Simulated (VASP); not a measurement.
# GaP (Cm) in VASP: relaxation of the atoms with PBE

Aim: the relaxation of the atoms of GaP with PBE.

Everything below comes from runs of VASP 6.6.1. Logs are shortened: lines on timing, memory, paths and dates and some standing lists are left out, and cuts for length are marked.

## (1) The cell of the first run

It takes space group Cm (No. 8, monoclinic). Conventional cell: a = 6.648 Å, b = 3.893 Å, c = 3.893 Å, α = 90.00°, β = 124.10°, γ = 90.00°. Ga (site symmetry m) has 4 P at 2.36 to 2.41 Å within 3.1 Å. P (site symmetry m) has 4 Ga at 2.36 to 2.41 Å within 3.1 Å.

## (2) Relaxation of the atoms, PBE (shear of c along a, cell held: +3.0 %)

INCAR reads:

```
SYSTEM = GaP
PREC = Accurate
ENCUT = 450
EDIFF = 1E-7
ISMEAR = 0
SIGMA = 0.02
LREAL = .FALSE.
LASPH = .TRUE.
NELM = 120
ALGO = Normal
ISIF = 2
LWAVE = .FALSE.
LCHARG = .FALSE.
GGA = PE
IBRION = 2
NSW = 60
EDIFFG = -0.008
GGA_COMPAT = .FALSE.
NELMIN = 4
KPAR = 4
```

KPOINTS reads:

```
regular mesh
0
G
  8 8 6
  0 0 0
```

POSCAR reads:

```
GaP
1.0
    2.7525584901      2.7525584901      0.0000000000
   -2.7525584901      2.7525584901      0.0000000000
    0.1167811664      0.1167811664      5.5051169803
Ga P
2 2
Direct
   -0.0013800703      0.0000000000      0.0000222062
    0.4986199297      0.5000000000      0.5000222062
    0.5013800703      0.0000000000      0.7499777938
    0.0013800703      0.5000000000      0.2499777938
```

Potentials or basis: VASP PAW PBE potentials, release 64 (Ga_d, P).

Run with:

```bash
cat potpaw_PBE.64/Ga_d/POTCAR potpaw_PBE.64/P/POTCAR > POTCAR
mpirun -np 4 vasp_std > vasp.out
```

OUTCAR:

```text
SYSTEM = GaP
   PREC = Accurate
   ENCUT = 450
   EDIFF = 1E-7
   ISMEAR = 0
   LREAL = .FALSE.
   LASPH = .TRUE.
   NELM = 120
   ISIF = 2
   GGA = PE
   IBRION = 2
   NSW = 60
   EDIFFG = -0.008
   NELMIN = 4

 ion  position               nearest neighbor table
   1  0.999  0.000  0.000-   3 2.36   4 2.38   4 2.38   3 2.41
   2  0.499  0.500  0.500-   4 2.36   3 2.38   3 2.38   4 2.41
   3  0.501  0.000  0.750-   1 2.36   2 2.38   2 2.38   1 2.41
   4  0.001  0.500  0.250-   2 2.36   1 2.38   1 2.38   2 2.41

  LATTYP: Found a simple monoclinic cell.
 ALAT       =     3.8927055479
 B/A-ratio  =     1.0000000000
 C/A-ratio  =     1.4148498154
 COS(beta)  =    -0.0299865091

  Lattice vectors:

 A1 = (   2.7525584901,   2.7525584901,   0.0000000000)
 A2 = (   2.7525584901,  -2.7525584901,   0.0000000000)
 A3 = (  -0.1167811664,  -0.1167811664,  -5.5051169803)

Analysis of symmetry for initial positions (statically):
=====================================================================
 Subroutine PRICEL returns following result:

  LATTYP: Found a base centered monoclinic cell.
 ALAT       =     6.6483800408
 B/A-ratio  =     0.5855118877
 C/A-ratio  =     0.5855118877
 COS(beta)  =    -0.5606707221

  Lattice vectors:

 A1 = (  -2.6941679069,   0.0583905832,   2.7525584902)
 A2 = (   0.0583905832,  -2.6941679069,   2.7525584902)
 A3 = (   2.7525584901,   2.7525584901,   0.0000000000)

   2 primitive cells build up your supercell.

 Routine SETGRP: Setting up the symmetry group for a
 simple monoclinic supercell.

 Subroutine GETGRP returns: Found  2 space group operations
 (whereof  2 operations were pure point group operations)
 out of a pool of  4 trial point group operations.

The static configuration has the point symmetry C_1h.

Analysis of symmetry for dynamics (positions and initial velocities):
=====================================================================
 Subroutine PRICEL returns following result:

  LATTYP: Found a base centered monoclinic cell.
 ALAT       =     6.6483800408
 B/A-ratio  =     0.5855118877
 C/A-ratio  =     0.5855118877
 COS(beta)  =    -0.5606707221

  Lattice vectors:

 A1 = (  -2.6941679069,   0.0583905832,   2.7525584902)
 A2 = (   0.0583905832,  -2.6941679069,   2.7525584902)
 A3 = (   2.7525584901,   2.7525584901,   0.0000000000)

   2 primitive cells build up your supercell.

 Routine SETGRP: Setting up the symmetry group for a
 simple monoclinic supercell.

 Subroutine GETGRP returns: Found  2 space group operations
 (whereof  2 operations were pure point group operations)
 out of a pool of  4 trial point group operations.

The dynamic configuration has the point symmetry C_1h.

 Subroutine INISYM returns: Found  2 space group operations
 (whereof  2 operations are pure point group operations),
 and found     2 'primitive' translations

----------------------------------------------------------------------------------------

                                     Primitive cell

  volume of cell :      41.7099

  direct lattice vectors                    reciprocal lattice vectors
    -2.694167907  0.058390583  2.752558490    -0.181649183  0.181649183  0.181649183
     0.058390583 -2.694167907  2.752558490     0.181649183 -0.181649183  0.181649183
     2.752558490  2.752558490  0.000000000     0.181649183  0.181649183  0.173942461

  length of vectors
     3.852081050  3.852081050  3.892705548     0.314625614  0.314625614  0.310239957

  position of ions in fractional coordinates (direct lattice)
     0.000022206  0.000022206  0.998642136
     0.749977794  0.749977794  0.251357864

  ion indices of the primitive-cell ions
   primitive index   ion index
                 1           1
                 2           3

----------------------------------------------------------------------------------------

 KPOINTS: regular mesh

Automatic generation of k-mesh.
 Grid dimensions read from file:
 generate k-points for:    8    8    6

 Generating k-lattice:

  Cartesian coordinates                     Fractional coordinates (reciprocal lattice)
     0.022706148  0.022706148 -0.000963340     0.125000000  0.000000000  0.000000000
    -0.022706148  0.022706148  0.000000000     0.000000000  0.125000000  0.000000000
     0.000000000  0.000000000  0.030274864     0.000000000  0.000000000  0.166666667

  Length of vectors
     0.032125789  0.032111342  0.030274864

  Shift w.r.t. Gamma in fractional coordinates (k-lattice)
     0.000000000  0.000000000  0.000000000

 Subroutine IBZKPT returns following result:
 ===========================================

 Found    130 irreducible k-points:

 Following reciprocal coordinates:
            Coordinates               Weight
  0.000000  0.000000  0.000000      1.000000
  0.125000  0.000000  0.000000      2.000000
  0.250000  0.000000  0.000000      2.000000
  0.375000  0.000000  0.000000      2.000000
  0.500000  0.000000  0.000000      1.000000
  0.000000  0.125000  0.000000      2.000000
[... 16 lines left out ...]
  0.250000  0.500000  0.000000      2.000000
  0.375000  0.500000 -0.000000      2.000000
 [... further k-points ...]
   k-points           NKPTS =    130   k-points in BZ     NKDIM =    130   number of bands    NBANDS=     22
   number of dos      NEDOS =    301   number of ions     NIONS =      4
   total plane-waves  NPLWV =  31360
   dimension x,y,z NGX =    28 NGY =   28 NGZ =   40
   dimension x,y,z NGXF=    56 NGYF=   56 NGZF=   80
   ions per type =               2   2
   NGX,Y,Z   is equivalent  to a cutoff of  11.96, 11.96, 12.07 a.u.
   NGXF,Y,Z  is equivalent  to a cutoff of  23.92, 23.92, 24.15 a.u.
 SYSTEM =  GaP
   PREC   = accura    normal or accurate (medium, high low for compatibility)
   ISTART =      0    job   : 0-new  1-cont  2-samecut
   ICHARG =      2    charge: 1-file 2-atom 10-const
   ISPIN  =      1    spin polarized calculation?
   LNONCOLLINEAR =      F non collinear calculations
   LSORBIT =      F    spin-orbit coupling
   LASPH  =      T    aspherical Exc in radial PAW
   ENCUT  =  450.0 eV  33.07 Ry    5.75 a.u.   6.73  6.73  9.53*2*pi/ulx,y,z
   NELM   =    120;   NELMIN=  4; NELMDL= -5     # of ELM steps
   EDIFF  = 0.1E-06   stopping-criterion for ELM
   LREAL  =      F    real-space projection
   EDIFFG = -.8E-02   stopping-criterion for IOM
   NSW    =     60    number of steps for IOM
   IBRION =      2    ionic relax: 0-MD 1-quasi-New 2-CG
   NFREE  =      1    steps in history (QN), initial steepest desc. (CG)
   ISIF   =      2    stress and relaxation
   ISYM   =      2    0-nonsym 1-usesym 2-fastsym
   POTIM  = 0.5000    time-step for ionic-motion
   TEBEG  =    0.0;   TEEND  =   0.0 temperature during run
   PSTRESS=    0.0 pullay stress
   NELECT =      36.0000    total number of electrons
   NUPDOWN=      -1.0000    fix difference up-down
   EMIN   =  10.00;   EMAX   =-10.00  energy-range for DOS
   EFERMI =   0.00;   METHOD = LEGACY
   ISMEAR =     0;   SIGMA  =   0.02  broadening in eV -4-tet -1-fermi 0-gaus
   EFERMI_NEDOS =   21; number of points for ismear=-14 and -15
   IALGO  =     38    algorithm
   IMIX   =      4    mixing-type and parameters
     AMIX     =   0.40;   BMIX     =  1.00
     AMIX_MAG =   1.60;   BMIX_MAG =  1.00
  volume/ion in A,a.u.               =      20.85       140.74
  Fermi-wavevector in a.u.,A,eV,Ry     =   1.237141  2.337857 20.823951  1.530517
  Thomas-Fermi vector in A             =   2.371720
   LORBIT       =      0    0 simple, 1 ext, 2 COOP (PROOUT), +10 PAW based schemes
   GGA     = PE    functional components
   LHFCALC =     F    Hartree Fock is set to
   AEXX    =    0.0000 exact exchange contribution
   IVDW    =     0    specifies the selected vdW correction
   LEPSILON=     F    determine dielectric tensor
   LRPA    =     F    only Hartree local field effects (RPA)
 conjugate gradient relaxation of ions
 non-spin polarized calculation
 Gauss-broadening in eV      SIGMA  =   0.02
  energy-cutoff  :      450.00
  volume of cell :       83.42
 maximum number of plane-waves:      1832
   NGX = 13   NGY = 13   NGZ = 19

--------------------------------------- Ionic step        1  -------------------------------------------

 number of electron      35.9999977 magnetization

 Free energy of the ion-electron system (eV)
  ---------------------------------------------------
  ext. energy  EPLUGINS =         0.00000000
  ---------------------------------------------------
  free energy    TOTEN  =       -18.23702567 eV

  energy without entropy =      -18.23702567  energy(sigma->0) =      -18.23702567

------------------------ aborting loop because EDIFF is reached ----------------------------------------

  FORCE on cell =-STRESS in cart. coord.  units (eV):
  Direction    XX          YY          ZZ          XY          YZ          ZX
  --------------------------------------------------------------------------------------
  -------------------------------------------------------------------------------------
  Total       -0.0150860     -0.0150860      0.0194083      0.0057427     -0.8121457     -0.8121457
  in kB       -0.2897445     -0.2897445      0.3727583      0.1102945    -15.5982130    -15.5982147
  external PRESSURE =      -0.0689102 kB  Pullay stress =       0.0000000 kB

 VOLUME and BASIS-vectors are now :
 -----------------------------------------------------------------------------
  energy-cutoff  :      450.00
  volume of cell :       83.42
      direct lattice vectors                 reciprocal lattice vectors
     2.752558490  2.752558490  0.000000000     0.181649183  0.181649183 -0.007706722
    -2.752558490  2.752558490  0.000000000    -0.181649183  0.181649183  0.000000000
     0.116781166  0.116781166  5.505116980     0.000000000  0.000000000  0.181649183
[... 39 lines left out ...]
 POSITION                                       TOTAL-FORCE (eV/Angst)
 -----------------------------------------------------------------------------------
      2.74540      2.74540      0.00077        -0.006653     -0.006653     -0.003262
      0.05123      2.80379      2.75333        -0.006653     -0.006653     -0.003262
      1.47102      1.47102      4.12807         0.006653      0.006653      0.003262
     -1.33992      1.41263      1.37551         0.006653      0.006653      0.003262
 -----------------------------------------------------------------------------------
    total drift:                               -0.001004     -0.001004      0.000044

  FREE ENERGIE OF THE ION-ELECTRON SYSTEM (eV)
  ---------------------------------------------------
  free  energy   TOTEN  =       -18.2380659806 eV

  energy  without entropy=      -18.2380659806  energy(sigma->0) =      -18.23806598

--------------------------------------- Ionic step        3  -------------------------------------------

 number of electron      35.9999982 magnetization

 Free energy of the ion-electron system (eV)
  ---------------------------------------------------
  ext. energy  EPLUGINS =         0.00000000
  ---------------------------------------------------
  free energy    TOTEN  =       -18.23807460 eV

  energy without entropy =      -18.23807460  energy(sigma->0) =      -18.23807460

 E-fermi :   4.5722     XC(G=0):  -9.6982

 val. band max:        4.4564537560   @ k =   0.0000   0.0000   0.0000
 cond. band min:       5.7245160704   @ k =   0.5000   0.0000   0.5000
 fundamental gap:      1.2680623144
 Fermi energy:         4.5721714225

 k-point     1 :       0.0000    0.0000    0.0000
  band No.  band energies     occupation
      1     -10.2589      2.00000
      2     -10.1534      2.00000
      3     -10.1527      2.00000
      4     -10.1516      2.00000
      5     -10.0947      2.00000
      6     -10.0938      2.00000
[... 14 lines left out ...]
     21       6.2008      0.00000
     22       8.0977      0.00000
[... 552 lines left out ...]
  band No.  band energies     occupation
      1     -10.2535      2.00000
      2     -10.2535      2.00000
      3     -10.1007      2.00000
      4     -10.1007      2.00000
      5     -10.0961      2.00000
      6     -10.0961      2.00000
[... 14 lines left out ...]
     21       6.7879      0.00000
     22       6.7879      0.00000

 [... further k-points ...]

------------------------ aborting loop because EDIFF is reached ----------------------------------------

  FORCE on cell =-STRESS in cart. coord.  units (eV):
  Direction    XX          YY          ZZ          XY          YZ          ZX
  --------------------------------------------------------------------------------------
  -------------------------------------------------------------------------------------
  Total       -0.0291257     -0.0291257      0.0006929     -0.0265823     -0.7119406     -0.7119406
  in kB       -0.5593930     -0.5593930      0.0133076     -0.5105452    -13.6736562    -13.6736580
  external PRESSURE =      -0.3684928 kB  Pullay stress =       0.0000000 kB

 VOLUME and BASIS-vectors are now :
 -----------------------------------------------------------------------------
  energy-cutoff  :      450.00
  volume of cell :       83.42
      direct lattice vectors                 reciprocal lattice vectors
     2.752558490  2.752558490  0.000000000     0.181649183  0.181649183 -0.007706722
    -2.752558490  2.752558490  0.000000000    -0.181649183  0.181649183  0.000000000
     0.116781166  0.116781166  5.505116980     0.000000000  0.000000000  0.181649183

 POSITION                                       TOTAL-FORCE (eV/Angst)
 -----------------------------------------------------------------------------------
      2.74507      2.74507      0.00083        -0.000464     -0.000464     -0.004763
      0.05090      2.80346      2.75339        -0.000464     -0.000464     -0.004763
      1.47135      1.47135      4.12801         0.000464      0.000464      0.004763
     -1.33959      1.41296      1.37545         0.000464      0.000464      0.004763
 -----------------------------------------------------------------------------------
    total drift:                               -0.000901     -0.000901     -0.000001

  FREE ENERGIE OF THE ION-ELECTRON SYSTEM (eV)
  ---------------------------------------------------
  free  energy   TOTEN  =       -18.2380746030 eV

  energy  without entropy=      -18.2380746030  energy(sigma->0) =      -18.23807460

 reached required accuracy - stopping structural energy minimisation
```

Wall time 2.6 min (4 MPI ranks of Oxide Virtual Turin-like, shared host); peak memory 0.28 GiB.

What came out:

- Free energy: -18.2381 eV
- Energy gained by relaxing: 0.3 meV/atom
- Ionic steps: 3
- Pressure after relaxing: 0.0 GPa
- Largest force after relaxing: 0.005 eV/Å
- Band gap on the k mesh: 1.27 eV

Forces on the atoms (eV/Å):
```
Ga   0.000  0.000 -0.005
Ga   0.000  0.000 -0.005
P    0.000  0.000  0.005
P    0.000  0.000  0.005
```

Stress tensor (GPa, compression positive):
```
-0.06 -0.05 -1.37
-0.05 -0.06 -1.37
-1.37 -1.37  0.00
```

Step by step:
```csv
step,energy change (eV),largest force (eV/Å),pressure (GPa)
1,0.0000,0.0995,-0.01
2,-0.0010,0.0100,-0.03
3,-0.0010,0.0048,-0.04
```

Final structure:
```cif
data_structure
_symmetry_space_group_name_H-M 'P 1'
_symmetry_Int_Tables_number 1
_cell_length_a 3.8927
_cell_length_b 3.8927
_cell_length_c 5.5076
_cell_angle_alpha 90.000
_cell_angle_beta 88.282
_cell_angle_gamma 90.000
_cell_volume 83.42
loop_
_atom_site_label
_atom_site_type_symbol
_atom_site_fract_x
_atom_site_fract_y
_atom_site_fract_z
_atom_site_occupancy
Ga1 Ga 0.99727 0.00000 0.00015 1
Ga2 Ga 0.49727 0.50000 0.50015 1
P1 P 0.50273 0.00000 0.74985 1
P2 P 0.00273 0.50000 0.24985 1
```

Caveat: the cell differs from its parent crystal (shear of c along a, cell held: +3.0 %).
